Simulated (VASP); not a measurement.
# F (Fm-3m) in VASP: a series of runs

F is run at these levels: PBE; tasks: single point.

All numbers are computed with VASP 6.6.1; they aren't measurements. Logs are shortened: lines on timing, memory, paths and dates and some standing lists are left out, and cuts for length are marked.

## Step 1: The cell of the first run

Symmetry: Fm-3m, No. 225, cubic system. The conventional cell has a = 3.388 Å, b = 3.388 Å, c = 3.388 Å, α = 90.00°, β = 90.00°, γ = 90.00°. F (site symmetry m-3m) has 12 F at 2.40 Å within 3.2 Å.

## Step 2: Single point, PBE (volume scaled by 0.96)

INCAR

```
SYSTEM = F
PREC = Accurate ; ENCUT = 520
EDIFF = 1E-6 ; ISMEAR = -1
SIGMA = 0.05 ; LREAL = .False.
LASPH = .True. ; NELM = 80
ALGO = Normal ; ISIF = 2
LWAVE = .False. ; LCHARG = .False.
GGA = PE ; NBANDS = 10
```

KPOINTS

```
regular mesh
0
Gamma
  16 16 16
  0 0 0
```

POSCAR

```
F
1.0
    0.0000000000      1.6940782542      1.6940782542
    1.6940782542      0.0000000000      1.6940782542
    1.6940782542      1.6940782542      0.0000000000
F
1
Direct
    0.0000000000      0.0000000000      0.0000000000
```

Potentials or basis: VASP PAW PBE potentials, release 64 (F).

Command:

```
cat potpaw_PBE.64/F/POTCAR > POTCAR
mpirun -np 1 vasp_std > vasp.out
```

OUTCAR:

```text
SYSTEM = F
   PREC = Accurate
   ENCUT = 520
   EDIFF = 1E-6
   ISMEAR = -1
   LREAL = .False.
   LASPH = .True.
   NELM = 80
   ISIF = 2
   GGA = PE

 ion  position               nearest neighbor table
   1  0.000  0.000  0.000-

  LATTYP: Found a face centered cubic cell.
 ALAT       =     3.3881565084

  Lattice vectors:

 A1 = (   0.0000000000,   1.6940782542,   1.6940782542)
 A2 = (   1.6940782542,   0.0000000000,   1.6940782542)
 A3 = (   1.6940782542,   1.6940782542,   0.0000000000)

Analysis of symmetry for initial positions (statically):
=====================================================================
 Subroutine PRICEL returns:
 Original cell was already a primitive cell.

 Routine SETGRP: Setting up the symmetry group for a
 face centered cubic supercell.

 Subroutine GETGRP returns: Found 48 space group operations
 (whereof 48 operations were pure point group operations)
 out of a pool of 48 trial point group operations.

The static configuration has the point symmetry O_h .

Analysis of symmetry for dynamics (positions and initial velocities):
=====================================================================
 Subroutine PRICEL returns:
 Original cell was already a primitive cell.

 Routine SETGRP: Setting up the symmetry group for a
 face centered cubic supercell.

 Subroutine GETGRP returns: Found 48 space group operations
 (whereof 48 operations were pure point group operations)
 out of a pool of 48 trial point group operations.

The dynamic configuration has the point symmetry O_h .

 Subroutine INISYM returns: Found 48 space group operations
 (whereof 48 operations are pure point group operations),
 and found     1 'primitive' translations

----------------------------------------------------------------------------------------

                                     Primitive cell

  volume of cell :       9.7237

  direct lattice vectors                    reciprocal lattice vectors
     0.000000000  1.694078254  1.694078254    -0.295145752  0.295145752  0.295145752
     1.694078254  0.000000000  1.694078254     0.295145752 -0.295145752  0.295145752
     1.694078254  1.694078254  0.000000000     0.295145752  0.295145752 -0.295145752

  length of vectors
     2.395788443  2.395788443  2.395788443     0.511207438  0.511207438  0.511207438

  position of ions in fractional coordinates (direct lattice)
     0.000000000  0.000000000  0.000000000

  ion indices of the primitive-cell ions
   primitive index   ion index
                 1           1

----------------------------------------------------------------------------------------

 KPOINTS: regular mesh

Automatic generation of k-mesh.
 Grid dimensions read from file:
 generate k-points for:   16   16   16

 Generating k-lattice:

  Cartesian coordinates                     Fractional coordinates (reciprocal lattice)
    -0.018446609  0.018446609  0.018446609     0.062500000  0.000000000  0.000000000
     0.018446609 -0.018446609  0.018446609     0.000000000  0.062500000  0.000000000
     0.018446609  0.018446609 -0.018446609     0.000000000  0.000000000  0.062500000

  Length of vectors
     0.031950465  0.031950465  0.031950465

  Shift w.r.t. Gamma in fractional coordinates (k-lattice)
     0.000000000  0.000000000  0.000000000

 Subroutine IBZKPT returns following result:
 ===========================================

 Found    145 irreducible k-points:

 Following reciprocal coordinates:
            Coordinates               Weight
  0.000000  0.000000  0.000000      1.000000
  0.062500  0.000000  0.000000      8.000000
  0.125000  0.000000  0.000000      8.000000
  0.187500  0.000000  0.000000      8.000000
  0.250000  0.000000  0.000000      8.000000
  0.312500  0.000000  0.000000      8.000000
[... 16 lines left out ...]
 -0.125000  0.062500  0.000000     24.000000
 -0.062500  0.062500  0.000000     12.000000
 [... further k-points ...]
   k-points           NKPTS =    145   k-points in BZ     NKDIM =    145   number of bands    NBANDS=     10
   number of dos      NEDOS =    301   number of ions     NIONS =      1
   total plane-waves  NPLWV =   5832
   dimension x,y,z NGX =    18 NGY =   18 NGZ =   18
   dimension x,y,z NGXF=    36 NGYF=   36 NGZF=   36
   ions per type =               1
   NGX,Y,Z   is equivalent  to a cutoff of  12.49, 12.49, 12.49 a.u.
   NGXF,Y,Z  is equivalent  to a cutoff of  24.98, 24.98, 24.98 a.u.
 SYSTEM =  F
   PREC   = accura    normal or accurate (medium, high low for compatibility)
   ISTART =      0    job   : 0-new  1-cont  2-samecut
   ICHARG =      2    charge: 1-file 2-atom 10-const
   ISPIN  =      1    spin polarized calculation?
   LNONCOLLINEAR =      F non collinear calculations
   LSORBIT =      F    spin-orbit coupling
   LASPH  =      T    aspherical Exc in radial PAW
   ENCUT  =  520.0 eV  38.22 Ry    6.18 a.u.   4.45  4.45  4.45*2*pi/ulx,y,z
   NELM   =     80;   NELMIN=  2; NELMDL= -5     # of ELM steps
   EDIFF  = 0.1E-05   stopping-criterion for ELM
   LREAL  =      F    real-space projection
   EDIFFG = 0.1E-04   stopping-criterion for IOM
   NSW    =      0    number of steps for IOM
   IBRION =     -1    ionic relax: 0-MD 1-quasi-New 2-CG
   NFREE  =      0    steps in history (QN), initial steepest desc. (CG)
   ISIF   =      2    stress and relaxation
   ISYM   =      2    0-nonsym 1-usesym 2-fastsym
   POTIM  = 0.5000    time-step for ionic-motion
   TEBEG  =    0.0;   TEEND  =   0.0 temperature during run
   PSTRESS=    0.0 pullay stress
   NELECT =       7.0000    total number of electrons
   NUPDOWN=      -1.0000    fix difference up-down
   EMIN   =  10.00;   EMAX   =-10.00  energy-range for DOS
   EFERMI =   0.00;   METHOD = LEGACY
   ISMEAR =    -1;   SIGMA  =   0.05  broadening in eV -4-tet -1-fermi 0-gaus
   EFERMI_NEDOS =   21; number of points for ismear=-14 and -15
   IALGO  =     38    algorithm
   IMIX   =      4    mixing-type and parameters
     AMIX     =   0.40;   BMIX     =  1.00
     AMIX_MAG =   1.60;   BMIX_MAG =  1.00
  volume/ion in A,a.u.               =       9.72        65.62
  Fermi-wavevector in a.u.,A,eV,Ry     =   1.467227  2.772657 29.290020  2.152756
  Thomas-Fermi vector in A             =   2.582870
   LORBIT       =      0    0 simple, 1 ext, 2 COOP (PROOUT), +10 PAW based schemes
   GGA     = PE    functional components
   LHFCALC =     F    Hartree Fock is set to
   AEXX    =    0.0000 exact exchange contribution
   IVDW    =     0    specifies the selected vdW correction
   LEPSILON=     F    determine dielectric tensor
   LRPA    =     F    only Hartree local field effects (RPA)
 non-spin polarized calculation
  energy-cutoff  :      520.00
  volume of cell :        9.72
 maximum number of plane-waves:       274
 NGX is ok and might be reduce to    18
   NGX =  9   NGY =  9   NGZ =  9

 number of electron       7.0000014 magnetization

 Free energy of the ion-electron system (eV)
  ---------------------------------------------------
  ext. energy  EPLUGINS =         0.00000000
  ---------------------------------------------------
  free energy    TOTEN  =        -0.77632394 eV

  energy without entropy =       -0.75456998  energy(sigma->0) =       -0.76544696

 E-fermi :  -3.1557     XC(G=0): -10.5289

 val. band max:       -3.1569536308   @ k =   0.3750   0.1250   0.0000
 cond. band min:      -3.1528186757   @ k =  -0.3750   0.0625   0.0000
 fundamental gap:      0.0041349550
 Fermi energy:        -3.1556654517

 k-point     1 :       0.0000    0.0000    0.0000
  band No.  band energies     occupation
      1     -25.0455      2.00000
      2      -2.5874      0.00002
      3      -2.5874      0.00002
      4      -2.5874      0.00002
      5      10.9755      0.00000
      6      32.5309      0.00000
      7      32.5309      0.00000
      8      32.5309      0.00000
      9      36.5874      0.00000
     10      42.9743      0.00000

 k-point     2 :       0.0625    0.0000    0.0000
  band No.  band energies     occupation
      1     -24.9895      2.00000
      2      -2.7918      0.00138
      3      -2.6046      0.00003
      4      -2.6046      0.00003
      5      11.1993      0.00000
      6      31.0606      0.00000
      7      32.6082      0.00000
      8      32.6082      0.00000
      9      38.0218      0.00000
     10      40.9344      0.00000

 k-point     3 :       0.1250    0.0000    0.0000
  band No.  band energies     occupation
      1     -24.8244      2.00000
      2      -3.3537      1.96263
      3      -2.6530      0.00009
      4      -2.6530      0.00009
      5      11.8226      0.00000
      6      28.7099      0.00000
      7      32.7458      0.00000
      8      32.7458      0.00000
      9      38.7930      0.00000
     10      39.3842      0.00000

 k-point     4 :       0.1875    0.0000    0.0000
  band No.  band energies     occupation
      1     -24.5678      2.00000
      2      -4.1521      2.00000
      3      -2.7244      0.00036
      4      -2.7244      0.00036
      5      12.7310      0.00000
      6      26.4598      0.00000
      7      32.6720      0.00000
      8      32.6720      0.00000
      9      37.6440      0.00000
     10      38.7081      0.00000

 k-point     5 :       0.2500    0.0000    0.0000
  band No.  band energies     occupation
      1     -24.2486      2.00000
      2      -5.0490      2.00000
      3      -2.8071      0.00188
      4      -2.8071      0.00188
      5      13.8017      0.00000
      6      24.4499      0.00000
      7      32.2013      0.00000
      8      32.2013      0.00000
      9      36.5139      0.00000
     10      39.0859      0.00000

 k-point     6 :       0.3125    0.0000    0.0000
  band No.  band energies     occupation
      1     -23.9087      2.00000
      2      -5.9157      2.00000
      3      -2.8883      0.00948
      4      -2.8883      0.00948
      5      14.9339      0.00000
      6      22.6966      0.00000
      7      31.5290      0.00000
      8      31.5290      0.00000
      9      35.7133      0.00000
     10      40.2747      0.00000
[... 183 lines left out ...]
 k-point    21 :      -0.2500    0.0625    0.0000
  band No.  band energies     occupation
      1     -24.0963      2.00000
      2      -5.3450      2.00000
      3      -3.0250      0.13648
      4      -2.7826      0.00115
      5      14.3094      0.00000
      6      23.8510      0.00000
      7      30.3898      0.00000
      8      32.3982      0.00000
      9      37.7169      0.00000
     10      37.8091      0.00000

 k-point    22 :      -0.1875    0.0625    0.0000
  band No.  band energies     occupation
      1     -24.4233      2.00000
      2      -4.4803      2.00000
      3      -2.9242      0.01934
      4      -2.6995      0.00022
      5      13.2229      0.00000
      6      25.7063      0.00000
      7      31.0928      0.00000
      8      33.1776      0.00000
      9      36.8611      0.00000
     10      38.2702      0.00000

 k-point    23 :      -0.1250    0.0625    0.0000
  band No.  band energies     occupation
      1     -24.7008      2.00000
      2      -3.6772      1.99994
      3      -2.8138      0.00214
      4      -2.6358      0.00006
      5      12.2674      0.00000
      6      27.7248      0.00000
      7      31.7392      0.00000
      8      33.3057      0.00000
      9      37.2362      0.00000
     10      38.8248      0.00000

 k-point    24 :      -0.0625    0.0625    0.0000
  band No.  band energies     occupation
      1     -24.8966      2.00000
      2      -3.0750      0.33212
      3      -2.7010      0.00022
      4      -2.6023      0.00003
      5      11.5546      0.00000
      6      29.7099      0.00000
      7      32.2388      0.00000
      8      32.9310      0.00000
      9      38.7910      0.00000
     10      39.4890      0.00000

 [... further k-points ...]

------------------------ aborting loop because EDIFF is reached ----------------------------------------

  FORCE on cell =-STRESS in cart. coord.  units (eV):
  Direction    XX          YY          ZZ          XY          YZ          ZX
  --------------------------------------------------------------------------------------
  -------------------------------------------------------------------------------------
  Total        0.1004269      0.1004269      0.1004269     -0.0000000      0.0000000     -0.0000000
  in kB       16.5474186     16.5474186     16.5474186     -0.0000000      0.0000000     -0.0000000
  external PRESSURE =      16.5474186 kB  Pullay stress =       0.0000000 kB

 VOLUME and BASIS-vectors are now :
 -----------------------------------------------------------------------------
  energy-cutoff  :      520.00
  volume of cell :        9.72
      direct lattice vectors                 reciprocal lattice vectors
     0.000000000  1.694078254  1.694078254    -0.295145752  0.295145752  0.295145752
     1.694078254  0.000000000  1.694078254     0.295145752 -0.295145752  0.295145752
     1.694078254  1.694078254  0.000000000     0.295145752  0.295145752 -0.295145752

 POSITION                                       TOTAL-FORCE (eV/Angst)
 -----------------------------------------------------------------------------------
      0.00000      0.00000      0.00000         0.000000      0.000000      0.000000
 -----------------------------------------------------------------------------------
    total drift:                               -0.000000     -0.000000     -0.000000

  FREE ENERGIE OF THE ION-ELECTRON SYSTEM (eV)
  ---------------------------------------------------
  free  energy   TOTEN  =        -0.7763239368 eV

  energy  without entropy=       -0.7545699844  energy(sigma->0) =       -0.76544696
```

Run time: 14 s. Hardware: 1 thread of Intel Xeon 6975P-C, shared host; peak memory 0.12 GiB.

Results:

```
Free energy : -0.7763 eV
Pressure    : 1.7 GPa
```

Levels at points of the mesh, in eV from the Fermi level:
| k point | band 1 | band 2 | band 3 | band 4 | band 5 | band 6 | band 7 | band 8 |
| --- | --- | --- | --- | --- | --- | --- | --- | --- |
| (0.00, 0.00, 0.00) | -21.89 | 0.57 | 0.57 | 0.57 | 14.13 | 35.69 | 35.69 | 35.69 |
| (0.50, 0.00, 0.00) | -20.15 | -4.13 | 0.14 | 0.14 | 20.94 | 22.34 | 33.54 | 33.54 |
| (0.50, 0.50, 0.00) | -19.62 | -3.55 | -0.81 | -0.81 | 19.19 | 24.55 | 25.95 | 36.81 |

Caveat: an odd number of electrons without spin polarisation forces a metal; a magnetic or distorted state may lie lower.

## Step 3: Single point, PBE (volume scaled by 0.98)

INCAR

```
SYSTEM = F
PREC = Accurate
ENCUT = 520
EDIFF = 1E-6
ISMEAR = -1
SIGMA = 0.05
LREAL = .False.
LASPH = .True.
NELM = 80
ALGO = Normal
ISIF = 2
LWAVE = .False.
LCHARG = .False.
GGA = PE
NBANDS = 10
```

KPOINTS is that of step 2.

POSCAR

```
F
1.0
    0.0000000000      1.7057619217      1.7057619217
    1.7057619217      0.0000000000      1.7057619217
    1.7057619217      1.7057619217      0.0000000000
F
1
Direct
    0.0000000000      0.0000000000      0.0000000000
```

Potentials or basis: VASP PAW PBE potentials, release 64 (F).

Command:

```
cat potpaw_PBE.64/F/POTCAR > POTCAR
mpirun -np 1 vasp_std > vasp.out
```

Wall time 16 s (1 thread of Intel Xeon 6975P-C, shared host); peak memory 0.12 GiB.

It converged, with:

```
Free energy : -0.7786 eV
Pressure    : 0.4 GPa
```

Levels at points of the mesh, in eV from the Fermi level:
```
           k point  band 2  band 3  band 4  band 5  band 6  band 7
(0.00, 0.00, 0.00)    0.55    0.55    0.55   13.95   35.43   35.43
(0.50, 0.00, 0.00)   -4.00    0.13    0.13   20.78   22.12   33.31
(0.50, 0.50, 0.00)   -3.43   -0.78   -0.78   19.13   24.45   25.67
```

Caveat: an odd number of electrons without spin polarisation forces a metal; a magnetic or distorted state may lie lower.

## Step 4: Single point, PBE (volume scaled by 1.02)

INCAR

```
SYSTEM = F
ALGO = Normal
EDIFF = 1E-6
ENCUT = 520
GGA = PE
ISIF = 2
ISMEAR = -1
LASPH = .True.
LCHARG = .False.
LREAL = .False.
LWAVE = .False.
NBANDS = 10
NELM = 80
PREC = Accurate
SIGMA = 0.05
```

KPOINTS

```
k-points
0
Gamma
  16 16 16
  0 0 0
```

POSCAR

```
F
1.0
    0.0000000000      1.7286607873      1.7286607873
    1.7286607873      0.0000000000      1.7286607873
    1.7286607873      1.7286607873      0.0000000000
F
1
Direct
    0.0000000000      0.0000000000      0.0000000000
```

Command:

```
cat potpaw_PBE.64/F/POTCAR > POTCAR
mpirun -np 1 vasp_std > vasp.out
```

Run time: 16 s. Hardware: 1 thread of Intel Xeon 6975P-C, shared host; peak memory 0.12 GiB.

It converged, with:

```
Free energy : -0.7787 eV
Pressure    : -1.6 GPa
```

Levels at points of the mesh, in eV from the Fermi level:
```
           k point  band 1  band 2  band 3  band 4  band 5  band 6  band 7  band 8  band 9
(0.00, 0.00, 0.00)  -21.53    0.52    0.52    0.52   13.61   34.94   34.94   34.94   38.84
(0.50, 0.00, 0.00)  -20.02   -3.75    0.12    0.12   20.46   21.68   32.87   32.87   37.25
(0.50, 0.50, 0.00)  -19.56   -3.22   -0.73   -0.73   19.00   24.25   25.12   35.69   35.69
```

Caveat: an odd number of electrons without spin polarisation forces a metal; a magnetic or distorted state may lie lower.

## Step 5: Overview

| cell | gap on the mesh (eV) | pressure (GPa) |
| --- | --- | --- |
| a = 2.396 Å, angles 60.0°, 1 atom | none | 1.7 |
| a = 2.412 Å, angles 60.0°, 1 atom | none | 0.4 |
| a = 2.445 Å, angles 60.0°, 1 atom | none | -1.6 |

Alike in all rows: task single point; level PBE; potentials or basis VASP PAW PBE potentials, release 64 (F); no spin polarisation; k mesh 16 × 16 × 16; cutoff (eV) 520; smearing fermi-dirac 0.05 eV.

Caveats: an odd number of electrons without spin polarisation forces a metal; a magnetic or distorted state may lie lower.

Total energies depend on the potentials used, so only differences within one code and one set of settings carry meaning.
